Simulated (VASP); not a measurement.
# Fe (P6/mmm) in VASP: notebook

Fe is run at these levels: PBEsol; tasks: single point.

Program: VASP 6.6.1. These are calculated values, not measurements. Logs are shortened: lines on timing, memory, paths and dates and some standing lists are left out, and cuts for length are marked.

## Step 1: The cell of the first run

The structure is hexagonal, space group P6/mmm (No. 191). The conventional cell has a = 3.860 Å, b = 3.860 Å, c = 2.424 Å, α = 90.00°, β = 90.00°, γ = 120.00°. Within 3.2 Å of Fe (site symmetry 6/mmm) lie 14 Fe at 2.42 to 2.54 Å. Fe (site symmetry -6m2) has 11 Fe at 2.23 to 2.54 Å within 2.9 Å.

This isn't the form of Fe at room conditions, which is bcc.

## Step 2: Single point, PBEsol (10.43 Å³/atom)

Input file INCAR:

```
SYSTEM = Fe
PREC = Accurate
ENCUT = 520
EDIFF = 1E-7
ISMEAR = -1
SIGMA = 0.1
LREAL = .FALSE.
LASPH = .TRUE.
NELM = 100
ALGO = Normal
ISIF = 2
LWAVE = .FALSE.
LCHARG = .FALSE.
GGA = PS
NBANDS = 19
```

Input file KPOINTS:

```
regular mesh
0
G
  11 11 15
  0 0 0
```

Input file POSCAR:

```
Fe
1.0
    3.8596260598      0.0000000000      0.0000000000
   -1.9298130299      3.3425342169      0.0000000000
    0.0000000000      0.0000000000      2.4244893487
Fe
3
Direct
    1.0000000000      1.0000000000      0.0000000000
    0.3333333333      0.6666666667      0.5000000000
    0.6666666667      0.3333333333      0.5000000000
```

Potentials or basis: VASP PAW PBE potentials, release 64 (Fe).

The run is started by

```
$ cat potpaw_PBE.64/Fe/POTCAR > POTCAR
$ mpirun -np 1 vasp_std > vasp.out
```

OUTCAR:

```text
SYSTEM = Fe
   PREC = Accurate
   ENCUT = 520
   EDIFF = 1E-7
   ISMEAR = -1
   LREAL = .FALSE.
   LASPH = .TRUE.
   NELM = 100
   ISIF = 2
   GGA = PS

 ion  position               nearest neighbor table
   1  0.000  0.000  0.000-   2 2.54   3 2.54   2 2.54   3 2.54   3 2.54   3 2.54   2 2.54   2 2.54
                             3 2.54   3 2.54   2 2.54   2 2.54
   2  0.333  0.667  0.500-   3 2.23   3 2.23   3 2.23   1 2.54   1 2.54   1 2.54   1 2.54   1 2.54
                             1 2.54
   3  0.667  0.333  0.500-   2 2.23   2 2.23   2 2.23   1 2.54   1 2.54   1 2.54   1 2.54   1 2.54
                             1 2.54

  LATTYP: Found a hexagonal cell.
 ALAT       =     3.8596260598
 C/A-ratio  =     0.6281669030

  Lattice vectors:

 A1 = (   3.8596260598,   0.0000000000,   0.0000000000)
 A2 = (  -1.9298130299,   3.3425342169,   0.0000000000)
 A3 = (   0.0000000000,   0.0000000000,   2.4244893487)

Analysis of symmetry for initial positions (statically):
=====================================================================
 Subroutine PRICEL returns:
 Original cell was already a primitive cell.

 Routine SETGRP: Setting up the symmetry group for a
 hexagonal supercell.

 Subroutine GETGRP returns: Found 24 space group operations
 (whereof 24 operations were pure point group operations)
 out of a pool of 24 trial point group operations.

The static configuration has the point symmetry D_6h.

Analysis of symmetry for dynamics (positions and initial velocities):
=====================================================================
 Subroutine PRICEL returns:
 Original cell was already a primitive cell.

 Routine SETGRP: Setting up the symmetry group for a
 hexagonal supercell.

 Subroutine GETGRP returns: Found 24 space group operations
 (whereof 24 operations were pure point group operations)
 out of a pool of 24 trial point group operations.

The dynamic configuration has the point symmetry D_6h.

 Subroutine INISYM returns: Found 24 space group operations
 (whereof 24 operations are pure point group operations),
 and found     1 'primitive' translations

----------------------------------------------------------------------------------------

                                     Primitive cell

  volume of cell :      31.2782

  direct lattice vectors                    reciprocal lattice vectors
     3.859626060  0.000000000  0.000000000     0.259092457  0.149587100  0.000000000
    -1.929813030  3.342534217  0.000000000     0.000000000  0.299174200  0.000000000
     0.000000000  0.000000000  2.424489349     0.000000000  0.000000000  0.412457989
[... 87 lines left out ...]
   LREAL  =      F    real-space projection
   EDIFFG = 0.1E-05   stopping-criterion for IOM
   NSW    =      0    number of steps for IOM
   IBRION =     -1    ionic relax: 0-MD 1-quasi-New 2-CG
   NFREE  =      0    steps in history (QN), initial steepest desc. (CG)
   ISIF   =      2    stress and relaxation
   ISYM   =      2    0-nonsym 1-usesym 2-fastsym
   POTIM  = 0.5000    time-step for ionic-motion
   TEBEG  =    0.0;   TEEND  =   0.0 temperature during run
   PSTRESS=    0.0 pullay stress
   NELECT =      24.0000    total number of electrons
   NUPDOWN=      -1.0000    fix difference up-down
   EMIN   =  10.00;   EMAX   =-10.00  energy-range for DOS
   EFERMI =   0.00;   METHOD = LEGACY
   ISMEAR =    -1;   SIGMA  =   0.10  broadening in eV -4-tet -1-fermi 0-gaus
   EFERMI_NEDOS =   21; number of points for ismear=-14 and -15
   IALGO  =     38    algorithm
   IMIX   =      4    mixing-type and parameters
     AMIX     =   0.40;   BMIX     =  1.00
     AMIX_MAG =   1.60;   BMIX_MAG =  1.00
  volume/ion in A,a.u.               =      10.43        70.36
  Fermi-wavevector in a.u.,A,eV,Ry     =   1.498758  2.832242 30.562426  2.246275
  Thomas-Fermi vector in A             =   2.610476
   LORBIT       =      0    0 simple, 1 ext, 2 COOP (PROOUT), +10 PAW based schemes
   GGA     = PS    functional components
   LHFCALC =     F    Hartree Fock is set to
   AEXX    =    0.0000 exact exchange contribution
   IVDW    =     0    specifies the selected vdW correction
   LEPSILON=     F    determine dielectric tensor
   LRPA    =     F    only Hartree local field effects (RPA)
 non-spin polarized calculation
  energy-cutoff  :      520.00
  volume of cell :       31.28
 maximum number of plane-waves:       867
 NGX is ok and might be reduce to    30
   NGX = 15   NGY = 15   NGZ =  9

 number of electron      24.0000012 magnetization

 Free energy of the ion-electron system (eV)
  ---------------------------------------------------
  ext. energy  EPLUGINS =         0.00000000
  ---------------------------------------------------
  free energy    TOTEN  =       -26.30013566 eV

  energy without entropy =      -26.11956657  energy(sigma->0) =      -26.20985111

 E-fermi :   6.6165     XC(G=0): -13.8054

 val. band max:        6.6095522996   @ k =   0.1818  -0.0000   0.3333
 cond. band min:       6.6176531113   @ k =   0.2727   0.1818   0.4000
 fundamental gap:      0.0081008117
 Fermi energy:         6.6165011594

 k-point     1 :       0.0000    0.0000    0.0000
  band No.  band energies     occupation
      1      -2.3178      2.00000
      2       2.2380      2.00000
      3       3.7728      2.00000
      4       3.7728      2.00000
      5       3.8072      2.00000
      6       3.8072      2.00000
[... 505 lines left out ...]
      6       4.3571      2.00000
[... 11 lines left out ...]
     18      10.6977      0.00000
     19      16.1458      0.00000

 [... further k-points ...]

------------------------ aborting loop because EDIFF is reached ----------------------------------------

  FORCE on cell =-STRESS in cart. coord.  units (eV):
  Direction    XX          YY          ZZ          XY          YZ          ZX
  --------------------------------------------------------------------------------------
  -------------------------------------------------------------------------------------
  Total       -2.2706520     -2.2706520     -2.1322425      0.0000000     -0.0000000      0.0000000
  in kB     -116.3107333   -116.3107333   -109.2209141      0.0000000     -0.0000000      0.0000000
  external PRESSURE =    -113.9474603 kB  Pullay stress =       0.0000000 kB

 VOLUME and BASIS-vectors are now :
 -----------------------------------------------------------------------------
  energy-cutoff  :      520.00
  volume of cell :       31.28
      direct lattice vectors                 reciprocal lattice vectors
     3.859626060  0.000000000  0.000000000     0.259092457  0.149587100  0.000000000
    -1.929813030  3.342534217  0.000000000     0.000000000  0.299174200  0.000000000
     0.000000000  0.000000000  2.424489349     0.000000000  0.000000000  0.412457989

 POSITION                                       TOTAL-FORCE (eV/Angst)
 -----------------------------------------------------------------------------------
      0.00000      0.00000      0.00000        -0.000000      0.000000      0.000000
     -0.00000      2.22836      1.21224         0.000000      0.000000     -0.000000
      1.92981      1.11418      1.21224        -0.000000      0.000000      0.000000
 -----------------------------------------------------------------------------------
    total drift:                               -0.000000      0.000000      0.000000

  FREE ENERGIE OF THE ION-ELECTRON SYSTEM (eV)
  ---------------------------------------------------
  free  energy   TOTEN  =       -26.3001356614 eV

  energy  without entropy=      -26.1195665677  energy(sigma->0) =      -26.20985111
```

OSZICAR:

```text
N       E                     dE             d eps       ncg     rms          rms(c)
DAV:   1     0.153680666597E+03    0.15368E+03   -0.11051E+04  4992   0.168E+03
DAV:   2    -0.238156202889E+02   -0.17750E+03   -0.16909E+03  4876   0.319E+02
DAV:   3    -0.312964506770E+02   -0.74808E+01   -0.68845E+01  5111   0.930E+01
DAV:   4    -0.314017952701E+02   -0.10534E+00   -0.10449E+00  5298   0.112E+01
DAV:   5    -0.314028064338E+02   -0.10112E-02   -0.10110E-02  5321   0.932E-01    0.221E+01
DAV:   6    -0.289829093645E+02    0.24199E+01   -0.47024E+01  5093   0.103E+02    0.240E+01
DAV:   7    -0.364587365591E+02   -0.74758E+01   -0.66355E+01  6008   0.161E+02    0.445E+01
DAV:   8    -0.263778513356E+02    0.10081E+02   -0.51521E+01  6148   0.657E+01    0.404E+00
DAV:   9    -0.263392318701E+02    0.38619E-01   -0.68950E-01  5100   0.106E+01    0.229E+00
DAV:  10    -0.263046405561E+02    0.34591E-01   -0.71050E-02  5536   0.381E+00    0.126E+00
DAV:  11    -0.263002012711E+02    0.44393E-02   -0.66591E-03  6046   0.906E-01    0.457E-01
DAV:  12    -0.263001605247E+02    0.40746E-04   -0.70319E-04  5071   0.423E-01    0.241E-01
DAV:  13    -0.263001428461E+02    0.17679E-04   -0.20111E-04  5197   0.205E-01    0.956E-02
DAV:  14    -0.263001372038E+02    0.56423E-05   -0.49987E-05  5270   0.996E-02    0.185E-02
DAV:  15    -0.263001365120E+02    0.69183E-06   -0.37671E-06  5083   0.285E-02    0.112E-02
DAV:  16    -0.263001357337E+02    0.77822E-06   -0.11659E-06  4966   0.158E-02    0.321E-03
DAV:  17    -0.263001356614E+02    0.72365E-07   -0.97645E-08  2651   0.438E-03
   1 F= -.26300136E+02 E0= -.26209851E+02  d E =-.180569E+00
```

stdout:

```text
POSCAR found type information on POSCAR Fe
 POSCAR found :  1 types and       3 ions
 scaLAPACK will be used
 -----------------------------------------------------------------------------
|                                                                             |
|                                                                             |
|     You enforced a specific xc type in the INCAR file but a different       |
|     I HOPE YOU KNOW WHAT YOU ARE DOING!                                     |
|                                                                             |
 -----------------------------------------------------------------------------

 LDA part: xc-table for (Slater+PW92), standard interpolation
 POSCAR, INCAR and KPOINTS ok, starting setup
 FFT: planning ... GRIDC
 FFT: planning ... GRID_SOFT
 FFT: planning ... GRID
 WAVECAR not read
 entering main loop
```

Wall time 2.6 min (1 thread of Intel Xeon 8259CL, shared host); peak memory 0.19 GiB.

Results:

- Free energy: -26.3001 eV
- Pressure: -11.4 GPa
- Band gap on the k mesh: zero (bands 12 and 13 overlap by 1.41 eV)

Levels at points of the mesh, in eV from the Fermi level:
| k point | band 10 | band 11 | band 12 | band 13 | band 14 | band 15 |
| --- | --- | --- | --- | --- | --- | --- |
| (0.00, 0.00, 0.00) | -1.32 | -0.86 | -0.86 | -0.77 | -0.77 | 0.95 |

Caveat: the cell stands under tension; the PAW data sets were made with another functional, which shifts forces and pressure a little; the run has no spin polarisation.

## Step 3: Single point, PBEsol (10.83 Å³/atom)

This run uses another cell than the first one, of 10.83 Å³/atom.

INCAR is that of step 2.

KPOINTS is that of step 2.

Input file POSCAR:

```
Fe
1.0
    3.9084872730      0.0000000000      0.0000000000
   -1.9542436365      3.3848492687      0.0000000000
    0.0000000000      0.0000000000      2.4551823457
Fe
3
Direct
    1.0000000000      1.0000000000      0.0000000000
    0.3333333333      0.6666666667      0.5000000000
    0.6666666667      0.3333333333      0.5000000000
```

Potentials or basis: VASP PAW PBE potentials, release 64 (Fe).

The run is started by

```
$ cat potpaw_PBE.64/Fe/POTCAR > POTCAR
$ mpirun -np 1 vasp_std > vasp.out
```

Wall time 2.1 min (1 thread of Intel Xeon 8259CL, shared host); peak memory 0.19 GiB.

Results (log left out):

| Property | Result |
| --- | --- |
| Free energy | -26.1806 eV |
| Pressure | -20.1 GPa |
| Band gap on the k mesh | zero (bands 12 and 13 overlap by 1.33 eV) |

Stress tensor (GPa, compression positive):
```
-20.59   0.00   0.00
  0.00 -20.59   0.00
  0.00   0.00 -19.03
```

Levels at points of the mesh, in eV from the Fermi level:
```csv
k point,band 9,band 10,band 11,band 12,band 13,band 14,band 15,band 16
"(0.00, 0.00, 0.00)",-1.25,-1.25,-0.81,-0.81,-0.73,-0.73,0.90,0.90
```

Caveat: the cell stands under tension; the PAW data sets were made with another functional, which shifts forces and pressure a little; the run has no spin polarisation.

## Step 4: Single point, PBEsol (11.23 Å³/atom)

This run uses another cell than the first one, of 11.23 Å³/atom.

Input file INCAR:

```
PREC     = Accurate       # precision mode
ENCUT    = 520            # plane-wave cutoff, eV
EDIFF    = 1E-6           # SCF threshold, eV
ISMEAR   = -1             # smearing method
SIGMA    = 0.1            # smearing width, eV
LREAL    = False          # projectors in reciprocal space
LASPH    = True           # aspherical terms in the spheres
NELM     = 60             # most SCF steps
ALGO     = Normal         # electronic algorithm
ISIF     = 2              # what is computed and relaxed
LWAVE    = False          # write WAVECAR
LCHARG   = False          # write CHGCAR
GGA      = PS             # functional
NBANDS   = 19             # bands
```

Input file KPOINTS:

```
regular mesh
0
Gamma
  11 11 15
```

Input file POSCAR:

```
Fe
1.0
    3.9561564499      0.0000000000      0.0000000000
   -1.9780782250      3.4261319870      0.0000000000
    0.0000000000      0.0000000000      2.4851265449
Fe
3
Direct
    1.0000000000      1.0000000000      0.0000000000
    0.3333333333      0.6666666667      0.5000000000
    0.6666666667      0.3333333333      0.5000000000
```

The run is started by

```
$ cat potpaw_PBE.64/Fe/POTCAR > POTCAR
$ mpirun -np 1 vasp_std > vasp.out
```

It took 1.8 min on 1 thread of Intel Xeon 8259CL, shared host; peak memory 0.19 GiB.

The run converged. Its results:

```yaml
Free_energy: -26.0032 eV
Pressure: -26.7 GPa
Band_gap_on_the_k_mesh: zero (bands 12 and 13 overlap by 1.26 eV)
```

Stress tensor (GPa, compression positive):
```
-27.43   0.00   0.00
  0.00 -27.43   0.00
  0.00   0.00 -25.18
```

Levels at points of the mesh, in eV from the Fermi level:
| k point | band 9 | band 10 | band 11 | band 12 | band 13 | band 14 | band 15 | band 16 |
| --- | --- | --- | --- | --- | --- | --- | --- | --- |
| (0.00, 0.00, 0.00) | -1.18 | -1.18 | -0.76 | -0.76 | -0.68 | -0.68 | 0.85 | 0.85 |

Caveat: the cell stands under tension; the PAW data sets were made with another functional, which shifts forces and pressure a little; the run has no spin polarisation.

## Step 5: Overview

```csv
cell,gap on the mesh (eV),pressure (GPa)
"a = 3.860, b = 3.860, c = 2.424 Å, angles 90.0, 90.0, 120.0°, 3 atoms",none,-11.4
"a = 3.908, b = 3.908, c = 2.455 Å, angles 90.0, 90.0, 120.0°, 3 atoms",none,-20.1
"a = 3.956, b = 3.956, c = 2.485 Å, angles 90.0, 90.0, 120.0°, 3 atoms",none,-26.7
```

Alike in all rows: task single point; level PBEsol; potentials or basis VASP PAW PBE potentials, release 64 (Fe); no spin polarisation; k mesh 11 × 11 × 15; cutoff (eV) 520; smearing fermi-dirac 0.1 eV.

Caveats: the cell stands under tension; the PAW data sets were made with another functional, which shifts forces and pressure a little; the run has no spin polarisation.

Absolute energies hang on the potentials; compare differences alone.
